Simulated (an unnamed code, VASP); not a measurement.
# Two plane-wave programs on TaN

Contents of INCAR:

```
SYSTEM = TaN
PREC = Accurate
ENCUT = 700
EDIFF = 1E-6
ISMEAR = 0
SIGMA = 0.15
LREAL = .False.
LASPH = .True.
NELM = 120
ALGO = Normal
ISIF = 2
LWAVE = .False.
LCHARG = .False.
GGA = PS
NBANDS = 16
GGA_COMPAT = .False.
```

Contents of KPOINTS:

```
regular mesh
0
Gamma
  24 24 24
  0 0 0
```

The input POSCAR:

```
TaN
1.0
    0.0000000000      2.1058005290      2.1878447055
    2.1878447055      0.0000000000      2.1878447055
    2.1878447055      2.1058005290      0.0000000000
Ta N
1 1
Direct
    0.5000000000      0.5000000000      0.5000000000
    0.0000000000      0.0000000000      0.0000000000
```

Input for the unnamed code:

```yaml
crystal:
  lattice:
    - [0.0, 2.105800529, 2.1878447055]
    - [2.1878447055, 0.0, 2.1878447055]
    - [2.1878447055, 2.105800529, 0.0]
  atoms:
    - { symbol: Ta, position: [0.5, 0.5, 0.5] }
    - { symbol: "N", position: [0.0, 0.0, 0.0] }
basis:
  ecutwfc: 420
kpoints:
  mp_grid: { grid: [24, 24, 24] }
hamiltonian:
  xc: pbesol
scf:
  occupations: { method: gaussian, width: 0.15 }
output:
  forces: true
  stress: true
  eigenvalues: true
```

Change from the starting cell: strain -0.0375 x Voigt [0, 1, 0, 0, 0, 0], atoms carried along.

Alike in both runs: task single point; functional PBEsol; k mesh 24 × 24 × 24; occupations gaussian, width 0.15 eV; no spin polarisation.

|  | VASP | unnamed code |
| --- | --- | --- |
| version | VASP 6.6.1 | unnamed code |
| potentials or method | VASP PAW PBE potentials, release 64 (Ta_sv_GW, N) | scalar-relativistic, plane waves, PAW |
| plane-wave cutoff (eV) | 700 | 420 |
| valence electrons in the cell | 18 | 18 |

|  | VASP | unnamed code | unnamed code less VASP |
| --- | --- | --- | --- |
| gap on the k mesh at the Fermi level (eV) | none | none | - |
| pressure (GPa) | 16.4 | 16.2 | -0.15 |
| traceless stress, the component that is largest in VASP (GPa) | 20.94 | 20.87 | -0.080 |

VASP's potentials were made for PBE, not for PBEsol. A gap of «none» marks a metal or a gap that the smearing closes.

Neither program's run includes spin-orbit coupling.

How long it took:

|  | unnamed code | VASP |
| --- | --- | --- |
| wall time | 25 s | not given |
| run on | 1 thread | 1 core |
| processor | Arm Neoverse V1 | AMD EPYC 7R13 (Zen 3) |
| launch command | `dft run input.yaml --threads 1 --pin off --max-ram 2560MiB --backend cpu --events-out ev --progress --plain --runs-dir out` | `mpirun -np 1 vasp_std > vasp.out` |

Each run was timed once on a shared host, so it is rough. A time includes anything else that the run computed. The unnamed code was a development build.
